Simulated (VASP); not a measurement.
Set up this calculation in VASP 6.6.1, as the native input.

```yaml
Task: single point
Functional: PBE
Potentials_or_basis: VASP PAW PBE potentials, release 64 (Co)
Cutoff: 520 eV
k_mesh: 15 × 15 × 8
Occupations: fermi-dirac, width 0.08 eV
Spin: no spin polarisation
Dipole_correction: no
Further_INCAR_settings: ALGO = Normal; EDIFF = 1e-06; NBANDS = 16
```

The structure of Co lies in POSCAR:

```
Co
1.0
    2.3836018896      0.0000000000      0.0000000000
   -1.1918009448      2.0642597889      0.0000000000
    0.0000000000      0.0000000000      3.8937852023
Co
2
Direct
    0.6666666667      0.3333333333      0.2598610000
    0.3333333333      0.6666666667      0.7401390000
```

This cell differs from its parent crystal: volume scaled by 0.88.

The input as run:

INCAR

```
SYSTEM = Co
ALGO = Normal ; EDIFF = 1E-6
ENCUT = 520 ; GGA = PE
ISIF = 2 ; ISMEAR = -1
LASPH = .True. ; LCHARG = .False.
LREAL = .False. ; LWAVE = .False.
NBANDS = 16 ; NELM = 100
PREC = Accurate ; SIGMA = 0.08
```

KPOINTS

```
k-points
0
Gamma
  15 15 8
  0 0 0
```

Potentials or basis: VASP PAW PBE potentials, release 64 (Co).

Run with:

```bash
$ cat potpaw_PBE.64/Co/POTCAR > POTCAR
$ mpirun -np 1 vasp_std > vasp.out
```

Results of the run:

```
Pressure               : 23.2 GPa
Largest force          : 1.028 eV/Å
Band gap on the k mesh : zero (band 9 reaches 12.53 eV, above the bottom of band 10 at 10.87 eV)
```

Caveat: the run has no spin polarisation; forces of over 1 eV/Å act on the atoms, so gaps and moduli don't describe the material at rest.

Wall time 27 s on 1 thread of Intel(R) Xeon(R) 6975P-C (Granite Rapids) (shared host), peak memory 0.16 GiB.
